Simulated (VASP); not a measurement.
Wanted: the native input for a VASP 6.6.1 run.

```yaml
Task: single point
Functional: r2SCAN
Potentials_or_basis: VASP PAW PBE potentials, release 64 (W_sv, S)
Cutoff: 520 eV
k_mesh: 12 × 12 × 2
Occupations: gaussian, width 0.01 eV
Spin: no spin polarisation
Dipole_correction: no
Further_INCAR_settings: ALGO = Normal; EDIFF = 1e-06; NBANDS = 35
```

Crystal: WS2.

```xyz
6
Lattice="3.0431 0.0000 0.0000 -1.5216 2.6354 0.0000 0.0000 0.0000 11.9914" Properties=species:S:1:pos:R:3 pbc="T T T"
W     0.0000    1.7570    2.9979
W     1.5216    0.8785    8.9936
S     1.5216    0.8785    4.5968
S     1.5216    0.8785    1.3989
S     0.0000    1.7570   10.5925
S     0.0000    1.7570    7.3946
```

This cell differs from its parent crystal: strain -4.0%.

The input as run:

POSCAR

```
WS2
1.0
    3.0431484417      0.0000000000      0.0000000000
   -1.5215742208      2.6354438580      0.0000000000
    0.0000000000      0.0000000000     11.9914277304
W S
2 4
Direct
    0.3333333333      0.6666666667      0.2500000000
    0.6666666667      0.3333333333      0.7500000000
    0.6666666667      0.3333333333      0.3833422358
    0.6666666667      0.3333333333      0.1166577642
    0.3333333333      0.6666666667      0.8833422358
    0.3333333333      0.6666666667      0.6166577642
```

INCAR.step1

```
SYSTEM = WS2
  ALGO = Normal
  EDIFF = 1E-4
  ENCUT = 520
  GGA = PE
  ISMEAR = 0
  LASPH = .TRUE.
  LCHARG = .FALSE.
  LREAL = .FALSE.
  LWAVE = .TRUE.
  NBANDS = 35
  NELM = 60
  PREC = Accurate
  SIGMA = 0.01
```

INCAR.step2

```
SYSTEM = WS2
  ALGO = Normal
  EDIFF = 1E-6
  ENCUT = 520
  ISIF = 2
  ISMEAR = 0
  ISTART = 1
  LASPH = .TRUE.
  LCHARG = .TRUE.
  LELF = .TRUE.
  LMIXTAU = .TRUE.
  LREAL = .FALSE.
  LVHAR = .TRUE.
  LWAVE = .FALSE.
  METAGGA = R2SCAN
  NBANDS = 35
  NELM = 60
  PREC = Accurate
  SIGMA = 0.01
```

KPOINTS

```
k-points
0
G
  12 12 2
  0 0 0
```

Potentials or basis: VASP PAW PBE potentials, release 64 (W_sv, S).

Run with:

```sh
$ cat potpaw_PBE.64/W_sv/POTCAR potpaw_PBE.64/S/POTCAR > POTCAR
$ cp INCAR.step1 INCAR
$ mpirun -np 1 vasp_std > vasp.out
$ cp INCAR.step2 INCAR
$ mpirun -np 1 vasp_std > vasp.out
```

Results of the run:

```json
{
  "Pressure": "14.4 GPa",
  "Largest force": "0.028 eV/Å",
  "Band gap on the k mesh": "0.95 eV (least direct gap 2.26 eV)"
}
```

Caveat: the cell differs from its parent crystal (strain -4.0%); the stress differs along the axes, from 7 to 18 GPa; the PAW data sets were made with another functional, which shifts forces and pressure a little; spin-orbit coupling is left out, which moves the levels of the heavy elements.

Wall time 3.5 min on 1 thread of Intel(R) Xeon(R) 6975P-C (Granite Rapids) (shared host), peak memory 0.29 GiB.
